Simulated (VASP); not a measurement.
# Nb (Im-3m) in VASP: further runs

Runs on Nb. Level: PBE. Tasks: single point, relaxation of cell and atoms.

Program: VASP 6.6.1. These are calculated values, not measurements. Logs are shortened: lines on timing, memory, paths and dates and some standing lists are left out, and cuts for length are marked.

**1. The cell of the first run**

It takes space group Im-3m (No. 229, cubic). Conventional cell: a = 3.313 Å, b = 3.313 Å, c = 3.313 Å, α = 90.00°, β = 90.00°, γ = 90.00°. Nb (site symmetry m-3m) has 14 Nb at 2.87 to 3.31 Å within 3.8 Å.

**2. Single point, PBE**

Input file INCAR:

```
PREC = Accurate ; ENCUT = 500
EDIFF = 1E-6 ; ISMEAR = -1
SIGMA = 0.15 ; LREAL = F
LASPH = T ; NELM = 120
ALGO = Normal ; ISIF = 2
LWAVE = F ; LCHARG = F
GGA = PE ; NBANDS = 12
GGA_COMPAT = F
```

Input file KPOINTS:

```
Automatic mesh
0
Gamma
  18 18 18
```

Input file POSCAR:

```
Nb
1.0
   -1.6567454669      1.6567454669      1.6567454669
    1.6567454669     -1.6567454669      1.6567454669
    1.6567454669      1.6567454669     -1.6567454669
Nb
1
Direct
    0.0000000000      0.0000000000      0.0000000000
```

Potentials or basis: VASP PAW PBE potentials, release 64 (Nb_sv).

On the command line:

```
$ cat potpaw_PBE.64/Nb_sv/POTCAR > POTCAR
$ mpirun -np 1 vasp_std > vasp.out
```

OUTCAR:

```text
PREC = Accurate
   ENCUT = 500
   EDIFF = 1E-6
   ISMEAR = -1
   LREAL = F
   LASPH = T
   NELM = 120
   ISIF = 2
   GGA = PE

 ion  position               nearest neighbor table
   1  0.000  0.000  0.000-

  LATTYP: Found a body centered cubic cell.
 ALAT       =     3.3134909338

  Lattice vectors:

 A1 = (  -1.6567454669,   1.6567454669,   1.6567454669)
 A2 = (   1.6567454669,  -1.6567454669,   1.6567454669)
 A3 = (   1.6567454669,   1.6567454669,  -1.6567454669)

Analysis of symmetry for initial positions (statically):
=====================================================================
 Subroutine PRICEL returns:
 Original cell was already a primitive cell.

 Routine SETGRP: Setting up the symmetry group for a
 body centered cubic supercell.

 Subroutine GETGRP returns: Found 48 space group operations
 (whereof 48 operations were pure point group operations)
 out of a pool of 48 trial point group operations.

The static configuration has the point symmetry O_h .

Analysis of symmetry for dynamics (positions and initial velocities):
=====================================================================
 Subroutine PRICEL returns:
 Original cell was already a primitive cell.

 Routine SETGRP: Setting up the symmetry group for a
 body centered cubic supercell.

 Subroutine GETGRP returns: Found 48 space group operations
 (whereof 48 operations were pure point group operations)
 out of a pool of 48 trial point group operations.

The dynamic configuration has the point symmetry O_h .

 Subroutine INISYM returns: Found 48 space group operations
 (whereof 48 operations are pure point group operations),
 and found     1 'primitive' translations

----------------------------------------------------------------------------------------

                                     Primitive cell

  volume of cell :      18.1898

  direct lattice vectors                    reciprocal lattice vectors
    -1.656745467  1.656745467  1.656745467     0.000000000  0.301796510  0.301796510
     1.656745467 -1.656745467  1.656745467     0.301796510  0.000000000  0.301796510
     1.656745467  1.656745467 -1.656745467     0.301796510  0.301796510  0.000000000

  length of vectors
     2.869567324  2.869567324  2.869567324     0.426804718  0.426804718  0.426804718

  position of ions in fractional coordinates (direct lattice)
     0.000000000  0.000000000  0.000000000

  ion indices of the primitive-cell ions
   primitive index   ion index
                 1           1

----------------------------------------------------------------------------------------

 KPOINTS: Automatic mesh

Automatic generation of k-mesh.
 Grid dimensions read from file:
 generate k-points for:   18   18   18

 Generating k-lattice:

  Cartesian coordinates                     Fractional coordinates (reciprocal lattice)
     0.000000000  0.016766473  0.016766473     0.055555556  0.000000000  0.000000000
     0.016766473  0.000000000  0.016766473     0.000000000  0.055555556  0.000000000
     0.016766473  0.016766473  0.000000000     0.000000000  0.000000000  0.055555556

  Length of vectors
     0.023711373  0.023711373  0.023711373

  Shift w.r.t. Gamma in fractional coordinates (k-lattice)
     0.000000000  0.000000000  0.000000000

 Subroutine IBZKPT returns following result:
 ===========================================

 Found    195 irreducible k-points:

 Following reciprocal coordinates:
            Coordinates               Weight
  0.000000  0.000000  0.000000      1.000000
  0.055556  0.000000  0.000000     12.000000
  0.111111  0.000000  0.000000     12.000000
  0.166667  0.000000  0.000000     12.000000
  0.222222  0.000000  0.000000     12.000000
  0.277778  0.000000  0.000000     12.000000
[... 16 lines left out ...]
  0.333333  0.111111  0.000000     48.000000
  0.388889  0.111111  0.000000     48.000000
 [... further k-points ...]
   k-points           NKPTS =    195   k-points in BZ     NKDIM =    195   number of bands    NBANDS=     12
   number of dos      NEDOS =    301   number of ions     NIONS =      1
   total plane-waves  NPLWV =  13824
   dimension x,y,z NGX =    24 NGY =   24 NGZ =   24
   dimension x,y,z NGXF=    48 NGYF=   48 NGZF=   48
   ions per type =               1
   NGX,Y,Z   is equivalent  to a cutoff of  13.90, 13.90, 13.90 a.u.
   NGXF,Y,Z  is equivalent  to a cutoff of  27.81, 27.81, 27.81 a.u.
 SYSTEM =  unknown system
   PREC   = accura    normal or accurate (medium, high low for compatibility)
   ISTART =      0    job   : 0-new  1-cont  2-samecut
   ICHARG =      2    charge: 1-file 2-atom 10-const
   ISPIN  =      1    spin polarized calculation?
   LNONCOLLINEAR =      F non collinear calculations
   LSORBIT =      F    spin-orbit coupling
   LASPH  =      T    aspherical Exc in radial PAW
   ENCUT  =  500.0 eV  36.75 Ry    6.06 a.u.   5.23  5.23  5.23*2*pi/ulx,y,z
   NELM   =    120;   NELMIN=  2; NELMDL= -5     # of ELM steps
   EDIFF  = 0.1E-05   stopping-criterion for ELM
   LREAL  =      F    real-space projection
   EDIFFG = 0.1E-04   stopping-criterion for IOM
   NSW    =      0    number of steps for IOM
   IBRION =     -1    ionic relax: 0-MD 1-quasi-New 2-CG
   NFREE  =      0    steps in history (QN), initial steepest desc. (CG)
   ISIF   =      2    stress and relaxation
   ISYM   =      2    0-nonsym 1-usesym 2-fastsym
   POTIM  = 0.5000    time-step for ionic-motion
   TEBEG  =    0.0;   TEEND  =   0.0 temperature during run
   PSTRESS=    0.0 pullay stress
   NELECT =      13.0000    total number of electrons
   NUPDOWN=      -1.0000    fix difference up-down
   EMIN   =  10.00;   EMAX   =-10.00  energy-range for DOS
   EFERMI =   0.00;   METHOD = LEGACY
   ISMEAR =    -1;   SIGMA  =   0.15  broadening in eV -4-tet -1-fermi 0-gaus
   EFERMI_NEDOS =   21; number of points for ismear=-14 and -15
   IALGO  =     38    algorithm
   IMIX   =      4    mixing-type and parameters
     AMIX     =   0.40;   BMIX     =  1.00
     AMIX_MAG =   1.60;   BMIX_MAG =  1.00
  volume/ion in A,a.u.               =      18.19       122.75
  Fermi-wavevector in a.u.,A,eV,Ry     =   1.463682  2.765959 29.148658  2.142366
  Thomas-Fermi vector in A             =   2.579748
   LORBIT       =      0    0 simple, 1 ext, 2 COOP (PROOUT), +10 PAW based schemes
   GGA     = PE    functional components
   LHFCALC =     F    Hartree Fock is set to
   AEXX    =    0.0000 exact exchange contribution
   IVDW    =     0    specifies the selected vdW correction
   LEPSILON=     F    determine dielectric tensor
   LRPA    =     F    only Hartree local field effects (RPA)
 non-spin polarized calculation
  energy-cutoff  :      500.00
  volume of cell :       18.19
 maximum number of plane-waves:       474
 NGX is ok and might be reduce to    24

 number of electron      12.9999999 magnetization

 Free energy of the ion-electron system (eV)
  ---------------------------------------------------
  ext. energy  EPLUGINS =         0.00000000
  ---------------------------------------------------
  free energy    TOTEN  =       -10.27078225 eV

  energy without entropy =      -10.16862600  energy(sigma->0) =      -10.21970412

 E-fermi :  11.0804     XC(G=0): -12.4489

 val. band max:       11.0757042530   @ k =  -0.4444   0.5000   0.1111
 cond. band min:      11.0999136533   @ k =  -0.3889   0.3889   0.1111
 fundamental gap:      0.0242094002
 Fermi energy:        11.0804139265

 k-point     1 :       0.0000    0.0000    0.0000
  band No.  band energies     occupation
      1     -43.3332      2.00000
      2     -18.6517      2.00000
      3     -18.6517      2.00000
      4     -18.6517      2.00000
      5       5.1155      2.00000
      6      11.4143      0.19495
      7      11.4143      0.19495
      8      11.4143      0.19495
      9      14.2913      0.00000
     10      14.2913      0.00000
     11      25.2347      0.00000
     12      25.2347      0.00000

 k-point     2 :       0.0556    0.0000    0.0000
  band No.  band energies     occupation
      1     -43.3262      2.00000
      2     -18.6945      2.00000
      3     -18.6647      2.00000
      4     -18.6520      2.00000
      5       5.2424      2.00000
      6      11.3362      0.30762
      7      11.3965      0.21680
      8      11.5349      0.09220
      9      14.1695      0.00000
     10      14.2916      0.00000
     11      25.3393      0.00000
     12      25.4543      0.00000

 k-point     3 :       0.1111    0.0000    0.0000
  band No.  band energies     occupation
      1     -43.3061      2.00000
      2     -18.8165      2.00000
      3     -18.7020      2.00000
      4     -18.6530      2.00000
      5       5.6058      2.00000
      6      11.1202      0.86803
      7      11.3204      0.33598
      8      11.8918      0.00891
      9      13.9078      0.00000
     10      14.2982      0.00000
     11      25.5956      0.00000
     12      26.0894      0.00000
[... 286 lines left out ...]
 k-point    23 :       0.3333    0.1111    0.0000
  band No.  band energies     occupation
      1     -43.1169      2.00000
      2     -19.7946      2.00000
      3     -19.0613      2.00000
      4     -18.7184      2.00000
      5       7.8266      2.00000
      6       9.6671      1.99984
      7      11.5457      0.08604
      8      14.0600      0.00000
      9      15.0498      0.00000
     10      16.8736      0.00000
     11      23.5265      0.00000
     12      24.3081      0.00000

 k-point    24 :       0.3889    0.1111    0.0000
  band No.  band energies     occupation
      1     -43.0973      2.00000
      2     -19.8855      2.00000
      3     -19.1047      2.00000
      4     -18.7204      2.00000
      5       7.7429      2.00000
      6       9.5465      1.99993
      7      12.1259      0.00188
      8      14.1752      0.00000
      9      15.2395      0.00000
     10      17.6946      0.00000
     11      22.8311      0.00000
     12      23.5471      0.00000

 [... further k-points ...]

------------------------ aborting loop because EDIFF is reached ----------------------------------------

  FORCE on cell =-STRESS in cart. coord.  units (eV):
  Direction    XX          YY          ZZ          XY          YZ          ZX
  --------------------------------------------------------------------------------------
  -------------------------------------------------------------------------------------
  Total       -0.0424143     -0.0424143     -0.0424143      0.0000000      0.0000000      0.0000000
  in kB       -3.7359036     -3.7359036     -3.7359036      0.0000000      0.0000000      0.0000000
  external PRESSURE =      -3.7359036 kB  Pullay stress =       0.0000000 kB

 VOLUME and BASIS-vectors are now :
 -----------------------------------------------------------------------------
  energy-cutoff  :      500.00
  volume of cell :       18.19
      direct lattice vectors                 reciprocal lattice vectors
    -1.656745467  1.656745467  1.656745467     0.000000000  0.301796510  0.301796510
     1.656745467 -1.656745467  1.656745467     0.301796510  0.000000000  0.301796510
     1.656745467  1.656745467 -1.656745467     0.301796510  0.301796510  0.000000000

 POSITION                                       TOTAL-FORCE (eV/Angst)
 -----------------------------------------------------------------------------------
      0.00000      0.00000      0.00000        -0.000000     -0.000000     -0.000000
 -----------------------------------------------------------------------------------
    total drift:                                0.000000      0.000000      0.000000

  FREE ENERGIE OF THE ION-ELECTRON SYSTEM (eV)
  ---------------------------------------------------
  free  energy   TOTEN  =       -10.2707822458 eV

  energy  without entropy=      -10.1686259998  energy(sigma->0) =      -10.21970412
```

Run time: 51 s. Hardware: 1 thread of Intel Xeon 8481C, shared host; peak memory 0.16 GiB.

What came out:

```yaml
Free_energy: -10.2708 eV
Pressure: -0.4 GPa
Band_gap_on_the_k_mesh: zero (an odd number of electrons rules out a gap without spin polarisation)
```

**3. Single point, PBE**

This run uses another cell than the first one, of 18.15 Å³/atom.

Input file INCAR:

```
SYSTEM = Nb
PREC     = Accurate       ! precision mode
ENCUT    = 500            ! plane-wave cutoff, eV
EDIFF    = 1E-6           ! SCF threshold, eV
ISMEAR   = 0              ! smearing method
SIGMA    = 0.1            ! smearing width, eV
LREAL    = .FALSE.        ! projectors in reciprocal space
LASPH    = .TRUE.         ! aspherical terms in the spheres
NELM     = 120            ! most SCF steps
ALGO     = Normal         ! electronic algorithm
ISIF     = 2              ! what is computed and relaxed
LWAVE    = .FALSE.        ! write WAVECAR
LCHARG   = .FALSE.        ! write CHGCAR
GGA      = PE             ! functional
NBANDS   = 12             ! bands
GGA_COMPAT= .FALSE.
```

Input file KPOINTS:

```
Automatic mesh
0
G
  18 18 18
  0 0 0
```

Input file POSCAR:

```
Nb
1.0
   -1.6555580245      1.6555580245      1.6555580245
    1.6555580245     -1.6555580245      1.6555580245
    1.6555580245      1.6555580245     -1.6555580245
Nb
1
Direct
    0.0000000000      0.0000000000      0.0000000000
```

Potentials or basis: VASP PAW PBE potentials, release 64 (Nb_sv).

On the command line:

```
$ cat potpaw_PBE.64/Nb_sv/POTCAR > POTCAR
$ mpirun -np 1 vasp_std > vasp.out
```

It took 36 s on 1 thread of Intel Xeon 8481C, shared host; peak memory 0.17 GiB.

It converged, with:

```yaml
Free_energy: -10.2197 eV
Pressure: -0.4 GPa
Band_gap_on_the_k_mesh: zero (an odd number of electrons rules out a gap without spin polarisation)
```

Levels at points of the mesh, in eV from the Fermi level:
```tsv
k point	band 2	band 3	band 4	band 5	band 6	band 7	band 8	band 9	band 10	band 11
(0.00, 0.00, 0.00)	-29.68	-29.68	-29.68	-5.91	0.39	0.39	0.39	3.27	3.27	14.22
(0.50, 0.00, 0.00)	-31.00	-30.09	-29.69	-3.67	-1.62	2.26	3.30	3.97	6.33	11.62
(0.50, 0.50, 0.50)	-30.58	-30.58	-30.58	-3.66	-3.66	5.57	5.57	5.57	9.03	9.03
```

**4. Relaxation of cell and atoms, PBE**

This run uses another cell than the first one, of 18.15 Å³/atom.

Input file INCAR:

```
  ALGO = Normal
  EDIFF = 1E-7
  EDIFFG = -0.001
  ENCUT = 500
  GGA = PE
  GGA_COMPAT = False
  IBRION = 2
  ISIF = 3
  ISMEAR = -1
  LASPH = True
  LCHARG = False
  LREAL = False
  LWAVE = False
  NELM = 120
  NELMIN = 4
  NSW = 80
  PREC = Accurate
  SIGMA = 0.15
```

Input file KPOINTS:

```
k-points
0
Gamma
  18 18 18
```

POSCAR is that of step 3.

Potentials or basis: VASP PAW PBE potentials, release 64 (Nb_sv).

On the command line:

```
$ cat potpaw_PBE.64/Nb_sv/POTCAR > POTCAR
$ mpirun -np 1 vasp_std > vasp.out
```

OUTCAR:

```text
EDIFF = 1E-7
   EDIFFG = -0.001
   ENCUT = 500
   GGA = PE
   IBRION = 2
   ISIF = 3
   ISMEAR = -1
   LASPH = True
   LREAL = False
   NELM = 120
   NELMIN = 4
   NSW = 80
   PREC = Accurate

 ion  position               nearest neighbor table
   1  0.000  0.000  0.000-

  LATTYP: Found a body centered cubic cell.
 ALAT       =     3.3111160490

  Lattice vectors:

 A1 = (  -1.6555580245,   1.6555580245,   1.6555580245)
 A2 = (   1.6555580245,  -1.6555580245,   1.6555580245)
[... 496 lines left out ...]
------------------------ aborting loop because EDIFF is reached ----------------------------------------

  FORCE on cell =-STRESS in cart. coord.  units (eV):
  Direction    XX          YY          ZZ          XY          YZ          ZX
  --------------------------------------------------------------------------------------
  -------------------------------------------------------------------------------------
  Total       -0.0007978     -0.0007978     -0.0007978      0.0000000      0.0000000     -0.0000000
  in kB       -0.0704253     -0.0704253     -0.0704253      0.0000000      0.0000000     -0.0000000
  external PRESSURE =      -0.0704253 kB  Pullay stress =       0.0000000 kB

 VOLUME and BASIS-vectors are now :
 -----------------------------------------------------------------------------
  energy-cutoff  :      500.00
  volume of cell :       18.15
      direct lattice vectors                 reciprocal lattice vectors
    -1.655558024  1.655558024  1.655558024     0.000000000  0.302012972  0.302012972
     1.655558024 -1.655558024  1.655558024     0.302012972  0.000000000  0.302012972
     1.655558024  1.655558024 -1.655558024     0.302012972  0.302012972  0.000000000

 POSITION                                       TOTAL-FORCE (eV/Angst)
 -----------------------------------------------------------------------------------
      0.00000      0.00000      0.00000         0.000000      0.000000     -0.000000
 -----------------------------------------------------------------------------------
    total drift:                               -0.000000      0.000000      0.000000

  FREE ENERGIE OF THE ION-ELECTRON SYSTEM (eV)
  ---------------------------------------------------
  free  energy   TOTEN  =       -10.2707842710 eV

  energy  without entropy=      -10.1688431644  energy(sigma->0) =      -10.21981372

 reached required accuracy - stopping structural energy minimisation
```

CONTCAR:

```text
Nb
   1.00000000000000
    -1.6555580244999999    1.6555580244999999    1.6555580244999999
     1.6555580244999999   -1.6555580244999999    1.6555580244999999
     1.6555580244999999    1.6555580244999999   -1.6555580244999999
  Nb
     1
Direct
     0.0000000000000000    0.0000000000000000    0.0000000000000000

  0.00000000E+00  0.00000000E+00  0.00000000E+00
```

Run time: 44 s. Hardware: 1 thread of Intel Xeon 8481C, shared host; peak memory 0.16 GiB.

What came out:

| Item | Value |
| --- | --- |
| Free energy | -10.2708 eV |
| Pressure after relaxing | 0.0 GPa |
| Band gap on the k mesh | zero (an odd number of electrons rules out a gap without spin polarisation) |

Final structure:
```
Nb
1.0
    -1.65556    1.65556    1.65556
     1.65556   -1.65556    1.65556
     1.65556    1.65556   -1.65556
Nb
1
Cartesian
  0.0000 0.0000 0.0000
```

**5. Summary**

```tsv
task	cell	smearing	gap on the mesh (eV)	pressure (GPa)
single point	a = 2.870 Å, angles 109.5°, 1 atom	fermi-dirac 0.15 eV	none	-0.4
single point	a = 2.868 Å, angles 109.5°, 1 atom	gaussian 0.1 eV	none	-0.4
relaxation of cell and atoms	relaxed from a = 2.868 Å, angles 109.5°, 1 atom	fermi-dirac 0.15 eV	none	0.0
```

Alike in all rows: level PBE; potentials or basis VASP PAW PBE potentials, release 64 (Nb_sv); no spin polarisation; k mesh 18 × 18 × 18; cutoff (eV) 500.

Absolute energies hang on the potentials; compare differences alone.

The gap in the log of VASP goes by the Fermi energy; the results here count the filled bands.